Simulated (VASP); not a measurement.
# AlAs (F-43m) in VASP: a series of runs

AlAs is run at these levels: PBE; tasks: single point.

All numbers are computed with VASP 6.6.1; they aren't measurements. Logs are shortened: lines on timing, memory, paths and dates and some standing lists are left out, and cuts for length are marked.

**1. The cell of the first run**

It takes space group F-43m (No. 216, cubic). The conventional cell has a = 5.600 Å, b = 5.600 Å, c = 5.600 Å, α = 90.00°, β = 90.00°, γ = 90.00°. Within 3.2 Å of Al (site symmetry -43m) lie 4 As at 2.42 Å. As (site symmetry -43m) has 4 Al at 2.42 Å within 3.2 Å.

**2. Single point, PBE**

Contents of INCAR:

```
SYSTEM = AlAs
PREC = Accurate
ENCUT = 500
EDIFF = 1E-6
ISMEAR = 0
SIGMA = 0.01
LREAL = .FALSE.
LASPH = .TRUE.
NELM = 120
ALGO = Normal
ISIF = 2
LWAVE = .FALSE.
LCHARG = .FALSE.
GGA = PE
NBANDS = 11
GGA_COMPAT = .FALSE.
```

Contents of KPOINTS:

```
regular mesh
0
G
  4 4 4
  0 0 0
```

Contents of POSCAR:

```
AlAs
1.0
    0.0000000000      2.8000000000      2.8000000000
    2.8000000000      0.0000000000      2.8000000000
    2.8000000000      2.8000000000      0.0000000000
Al As
1 1
Direct
    0.0000000000      0.0000000000      0.0000000000
    0.2500000000      0.2500000000      0.2500000000
```

Potentials or basis: VASP PAW PBE potentials, release 64 (Al, As).

Launch:

```
$ cat potpaw_PBE.64/Al/POTCAR potpaw_PBE.64/As/POTCAR > POTCAR
$ mpirun -np 1 vasp_std > vasp.out
```

OUTCAR:

```text
SYSTEM = AlAs
   PREC = Accurate
   ENCUT = 500
   EDIFF = 1E-6
   ISMEAR = 0
   LREAL = .FALSE.
   LASPH = .TRUE.
   NELM = 120
   ISIF = 2
   GGA = PE

 ion  position               nearest neighbor table
   1  0.000  0.000  0.000-   2 2.42   2 2.42   2 2.42   2 2.42
   2  0.250  0.250  0.250-   1 2.42   1 2.42   1 2.42   1 2.42

  LATTYP: Found a face centered cubic cell.
 ALAT       =     5.6000000000

  Lattice vectors:

 A1 = (   0.0000000000,   2.8000000000,   2.8000000000)
 A2 = (   2.8000000000,   0.0000000000,   2.8000000000)
 A3 = (   2.8000000000,   2.8000000000,   0.0000000000)

Analysis of symmetry for initial positions (statically):
=====================================================================
 Subroutine PRICEL returns:
 Original cell was already a primitive cell.

 Routine SETGRP: Setting up the symmetry group for a
 face centered cubic supercell.

 Subroutine GETGRP returns: Found 24 space group operations
 (whereof 24 operations were pure point group operations)
 out of a pool of 48 trial point group operations.

The static configuration has the point symmetry T_d .

Analysis of symmetry for dynamics (positions and initial velocities):
=====================================================================
 Subroutine PRICEL returns:
 Original cell was already a primitive cell.

 Routine SETGRP: Setting up the symmetry group for a
 face centered cubic supercell.

 Subroutine GETGRP returns: Found 24 space group operations
 (whereof 24 operations were pure point group operations)
 out of a pool of 48 trial point group operations.

The dynamic configuration has the point symmetry T_d .

 Subroutine INISYM returns: Found 24 space group operations
 (whereof 24 operations are pure point group operations),
 and found     1 'primitive' translations

----------------------------------------------------------------------------------------

                                     Primitive cell

  volume of cell :      43.9040

  direct lattice vectors                    reciprocal lattice vectors
     0.000000000  2.800000000  2.800000000    -0.178571429  0.178571429  0.178571429
     2.800000000  0.000000000  2.800000000     0.178571429 -0.178571429  0.178571429
     2.800000000  2.800000000  0.000000000     0.178571429  0.178571429 -0.178571429

  length of vectors
     3.959797975  3.959797975  3.959797975     0.309294787  0.309294787  0.309294787

[... 70 lines left out ...]
   ISYM   =      2    0-nonsym 1-usesym 2-fastsym
   POTIM  = 0.5000    time-step for ionic-motion
   TEBEG  =    0.0;   TEEND  =   0.0 temperature during run
   PSTRESS=    0.0 pullay stress
   NELECT =       8.0000    total number of electrons
   NUPDOWN=      -1.0000    fix difference up-down
   EMIN   =  10.00;   EMAX   =-10.00  energy-range for DOS
   EFERMI =   0.00;   METHOD = LEGACY
   ISMEAR =     0;   SIGMA  =   0.01  broadening in eV -4-tet -1-fermi 0-gaus
   EFERMI_NEDOS =   21; number of points for ismear=-14 and -15
   IALGO  =     38    algorithm
   IMIX   =      4    mixing-type and parameters
     AMIX     =   0.40;   BMIX     =  1.00
     AMIX_MAG =   1.60;   BMIX_MAG =  1.00
  volume/ion in A,a.u.               =      21.95       148.14
  Fermi-wavevector in a.u.,A,eV,Ry     =   0.928119  1.753890 11.720114  0.861404
  Thomas-Fermi vector in A             =   2.054261
   LORBIT       =      0    0 simple, 1 ext, 2 COOP (PROOUT), +10 PAW based schemes
   GGA     = PE    functional components
   LHFCALC =     F    Hartree Fock is set to
   AEXX    =    0.0000 exact exchange contribution
   IVDW    =     0    specifies the selected vdW correction
   LEPSILON=     F    determine dielectric tensor
   LRPA    =     F    only Hartree local field effects (RPA)
 non-spin polarized calculation
 Gauss-broadening in eV      SIGMA  =   0.01
  energy-cutoff  :      500.00
  volume of cell :       43.90
 maximum number of plane-waves:      1139
 NGX is ok and might be reduce to    30
   NGX = 15   NGY = 15   NGZ = 15

 number of electron       8.0000001 magnetization

 Free energy of the ion-electron system (eV)
  ---------------------------------------------------
  ext. energy  EPLUGINS =         0.00000000
  ---------------------------------------------------
  free energy    TOTEN  =        -9.21780358 eV

  energy without entropy =       -9.21780358  energy(sigma->0) =       -9.21780358

 E-fermi :   4.3198     XC(G=0):  -9.1482

 val. band max:        4.2093500771   @ k =   0.0000   0.0000   0.0000
 cond. band min:       5.5610194455   @ k =   0.5000   0.5000   0.0000
 fundamental gap:      1.3516693683
 Fermi energy:         4.3197728110

 k-point     1 :       0.0000    0.0000    0.0000
  band No.  band energies     occupation
      1      -7.8416      2.00000
      2       4.2093      2.00000
      3       4.2093      2.00000
      4       4.2094      2.00000
      5       6.5256      0.00000
      6       8.5244      0.00000
      7       8.5244      0.00000
      8       8.5244      0.00000
      9      13.2418      0.00000
     10      13.2586      0.00000
     11      13.2586      0.00000
[... 85 lines left out ...]
 k-point     8 :      -0.2500    0.5000    0.2500
  band No.  band energies     occupation
      1      -5.7134      2.00000
      2      -0.9892      2.00000
      3       0.8932      2.00000
      4       1.2595      2.00000
      5       8.5322      0.00000
      6      10.0064      0.00000
      7      10.0096      0.00000
      8      10.2795      0.00000
      9      15.0399      0.00000
     10      16.7384      0.00000
     11      17.0317      0.00000

------------------------ aborting loop because EDIFF is reached ----------------------------------------

  FORCE on cell =-STRESS in cart. coord.  units (eV):
  Direction    XX          YY          ZZ          XY          YZ          ZX
  --------------------------------------------------------------------------------------
  -------------------------------------------------------------------------------------
  Total        1.6052113      1.6052113      1.6052113     -0.0000000      0.0000000     -0.0000000
  in kB       58.5785596     58.5785596     58.5785596     -0.0000000      0.0000000     -0.0000000
  external PRESSURE =      58.5785596 kB  Pullay stress =       0.0000000 kB

 VOLUME and BASIS-vectors are now :
 -----------------------------------------------------------------------------
  energy-cutoff  :      500.00
  volume of cell :       43.90
      direct lattice vectors                 reciprocal lattice vectors
     0.000000000  2.800000000  2.800000000    -0.178571429  0.178571429  0.178571429
     2.800000000  0.000000000  2.800000000     0.178571429 -0.178571429  0.178571429
     2.800000000  2.800000000  0.000000000     0.178571429  0.178571429 -0.178571429

 POSITION                                       TOTAL-FORCE (eV/Angst)
 -----------------------------------------------------------------------------------
      0.00000      0.00000      0.00000         0.000000      0.000000      0.000000
      1.40000      1.40000      1.40000        -0.000000     -0.000000     -0.000000
 -----------------------------------------------------------------------------------
    total drift:                                0.000000      0.000000      0.000000

  FREE ENERGIE OF THE ION-ELECTRON SYSTEM (eV)
  ---------------------------------------------------
  free  energy   TOTEN  =        -9.2178035818 eV

  energy  without entropy=       -9.2178035818  energy(sigma->0) =       -9.21780358
```

Run time: 7.2 s. Hardware: 1 thread of Intel Xeon 6975P-C, shared host; peak memory 0.16 GiB.

Results:

```
Free energy            : -9.2178 eV
Pressure               : 5.9 GPa
Band gap on the k mesh : 1.35 eV, indirect (least direct gap 2.32 eV)
```

Caveat: the k points lie up to 0.49 Å⁻¹ apart. Expect the measured gap to be larger: semilocal functionals such as PBE lack the derivative discontinuity.

**3. Single point, PBE**

Contents of INCAR:

```
PREC = Accurate
ENCUT = 500
EDIFF = 1E-6
ISMEAR = 0
SIGMA = 0.01
LREAL = False
LASPH = True
NELM = 120
ALGO = Normal
ISIF = 2
LWAVE = False
LCHARG = True
GGA = PE
LELF = True
LVHAR = True
NBANDS = 11
GGA_COMPAT = False
```

Contents of KPOINTS:

```
Automatic mesh
0
Gamma
  4 4 4
```

POSCAR is that of step 2.

Potentials or basis: VASP PAW PBE potentials, release 64 (Al, As).

Launch:

```
$ cat potpaw_PBE.64/Al/POTCAR potpaw_PBE.64/As/POTCAR > POTCAR
$ mpirun -np 1 vasp_std > vasp.out
```

OUTCAR:

```text
PREC = Accurate
   ENCUT = 500
   EDIFF = 1E-6
   ISMEAR = 0
   LREAL = False
   LASPH = True
   NELM = 120
   ISIF = 2
   GGA = PE

 ion  position               nearest neighbor table
   1  0.000  0.000  0.000-   2 2.42   2 2.42   2 2.42   2 2.42
   2  0.250  0.250  0.250-   1 2.42   1 2.42   1 2.42   1 2.42

  LATTYP: Found a face centered cubic cell.
 ALAT       =     5.6000000000

  Lattice vectors:

 A1 = (   0.0000000000,   2.8000000000,   2.8000000000)
 A2 = (   2.8000000000,   0.0000000000,   2.8000000000)
 A3 = (   2.8000000000,   2.8000000000,   0.0000000000)

Analysis of symmetry for initial positions (statically):
=====================================================================
 Subroutine PRICEL returns:
 Original cell was already a primitive cell.

 Routine SETGRP: Setting up the symmetry group for a
 face centered cubic supercell.

 Subroutine GETGRP returns: Found 24 space group operations
 (whereof 24 operations were pure point group operations)
 out of a pool of 48 trial point group operations.

The static configuration has the point symmetry T_d .

Analysis of symmetry for dynamics (positions and initial velocities):
=====================================================================
 Subroutine PRICEL returns:
 Original cell was already a primitive cell.

 Routine SETGRP: Setting up the symmetry group for a
 face centered cubic supercell.

 Subroutine GETGRP returns: Found 24 space group operations
 (whereof 24 operations were pure point group operations)
 out of a pool of 48 trial point group operations.

The dynamic configuration has the point symmetry T_d .

 Subroutine INISYM returns: Found 24 space group operations
 (whereof 24 operations are pure point group operations),
 and found     1 'primitive' translations

----------------------------------------------------------------------------------------

                                     Primitive cell

[... 100 lines left out ...]
   AEXX    =    0.0000 exact exchange contribution
   IVDW    =     0    specifies the selected vdW correction
   LEPSILON=     F    determine dielectric tensor
   LRPA    =     F    only Hartree local field effects (RPA)
 non-spin polarized calculation
 Gauss-broadening in eV      SIGMA  =   0.01
  energy-cutoff  :      500.00
  volume of cell :       43.90
 maximum number of plane-waves:      1139
 NGX is ok and might be reduce to    30
   NGX = 15   NGY = 15   NGZ = 15

 number of electron       8.0000001 magnetization

 Free energy of the ion-electron system (eV)
  ---------------------------------------------------
  ext. energy  EPLUGINS =         0.00000000
  ---------------------------------------------------
  free energy    TOTEN  =        -9.21780358 eV

  energy without entropy =       -9.21780358  energy(sigma->0) =       -9.21780358

 E-fermi :   4.3198     XC(G=0):  -9.1482

 val. band max:        4.2093500771   @ k =   0.0000   0.0000   0.0000
 cond. band min:       5.5610194455   @ k =   0.5000   0.5000   0.0000
 fundamental gap:      1.3516693683
 Fermi energy:         4.3197728110

 k-point     1 :       0.0000    0.0000    0.0000
  band No.  band energies     occupation
      1      -7.8416      2.00000
      2       4.2093      2.00000
      3       4.2093      2.00000
      4       4.2094      2.00000
      5       6.5256      0.00000
      6       8.5244      0.00000
      7       8.5244      0.00000
      8       8.5244      0.00000
      9      13.2418      0.00000
     10      13.2586      0.00000
     11      13.2586      0.00000
[... 85 lines left out ...]
 k-point     8 :      -0.2500    0.5000    0.2500
  band No.  band energies     occupation
      1      -5.7134      2.00000
      2      -0.9892      2.00000
      3       0.8932      2.00000
      4       1.2595      2.00000
      5       8.5322      0.00000
      6      10.0064      0.00000
      7      10.0096      0.00000
      8      10.2795      0.00000
      9      15.0399      0.00000
     10      16.7384      0.00000
     11      17.0317      0.00000

------------------------ aborting loop because EDIFF is reached ----------------------------------------

  FORCE on cell =-STRESS in cart. coord.  units (eV):
  Direction    XX          YY          ZZ          XY          YZ          ZX
  --------------------------------------------------------------------------------------
  -------------------------------------------------------------------------------------
  Total        1.6052113      1.6052113      1.6052113     -0.0000000      0.0000000     -0.0000000
  in kB       58.5785596     58.5785596     58.5785596     -0.0000000      0.0000000     -0.0000000
  external PRESSURE =      58.5785596 kB  Pullay stress =       0.0000000 kB

 VOLUME and BASIS-vectors are now :
 -----------------------------------------------------------------------------
  energy-cutoff  :      500.00
  volume of cell :       43.90
      direct lattice vectors                 reciprocal lattice vectors
     0.000000000  2.800000000  2.800000000    -0.178571429  0.178571429  0.178571429
     2.800000000  0.000000000  2.800000000     0.178571429 -0.178571429  0.178571429
     2.800000000  2.800000000  0.000000000     0.178571429  0.178571429 -0.178571429

 POSITION                                       TOTAL-FORCE (eV/Angst)
 -----------------------------------------------------------------------------------
      0.00000      0.00000      0.00000         0.000000      0.000000      0.000000
      1.40000      1.40000      1.40000        -0.000000     -0.000000     -0.000000
 -----------------------------------------------------------------------------------
    total drift:                                0.000000      0.000000      0.000000

  FREE ENERGIE OF THE ION-ELECTRON SYSTEM (eV)
  ---------------------------------------------------
  free  energy   TOTEN  =        -9.2178035818 eV

  energy  without entropy=       -9.2178035818  energy(sigma->0) =       -9.21780358
```

OSZICAR:

```text
N       E                     dE             d eps       ncg     rms          rms(c)
DAV:   1     0.154680390624E+02    0.15468E+02   -0.28506E+03   176   0.526E+02
DAV:   2    -0.848411266719E+01   -0.23952E+02   -0.22549E+02   210   0.826E+01
DAV:   3    -0.946606721490E+01   -0.98195E+00   -0.98059E+00   222   0.183E+01
DAV:   4    -0.947341725555E+01   -0.73500E-02   -0.73496E-02   206   0.188E+00
DAV:   5    -0.947355738133E+01   -0.14013E-03   -0.14012E-03   205   0.250E-01    0.339E+00
DAV:   6    -0.925723167414E+01    0.21633E+00   -0.35383E-01   194   0.220E+00    0.198E+00
DAV:   7    -0.921638545183E+01    0.40846E-01   -0.19666E-01   197   0.178E+00    0.716E-01
DAV:   8    -0.921748904649E+01   -0.11036E-02   -0.13029E-02   191   0.546E-01    0.113E-01
DAV:   9    -0.921764974058E+01   -0.16069E-03   -0.41662E-04   214   0.119E-01    0.642E-02
DAV:  10    -0.921779961396E+01   -0.14987E-03   -0.19385E-04   185   0.747E-02    0.718E-03
DAV:  11    -0.921780381563E+01   -0.42017E-05   -0.19538E-05   211   0.198E-02    0.693E-03
DAV:  12    -0.921780358182E+01    0.23382E-06   -0.18182E-06   197   0.657E-03
   1 F= -.92178036E+01 E0= -.92178036E+01  d E =-.293729E-56
```

Wall time 7.7 s (1 thread of Intel Xeon 6975P-C, shared host); peak memory 0.16 GiB.

Results:

```
Free energy            : -9.2178 eV
Pressure               : 5.9 GPa
Band gap on the k mesh : 1.35 eV, indirect (least direct gap 2.32 eV)
```

Caveat: the k points lie up to 0.49 Å⁻¹ apart.
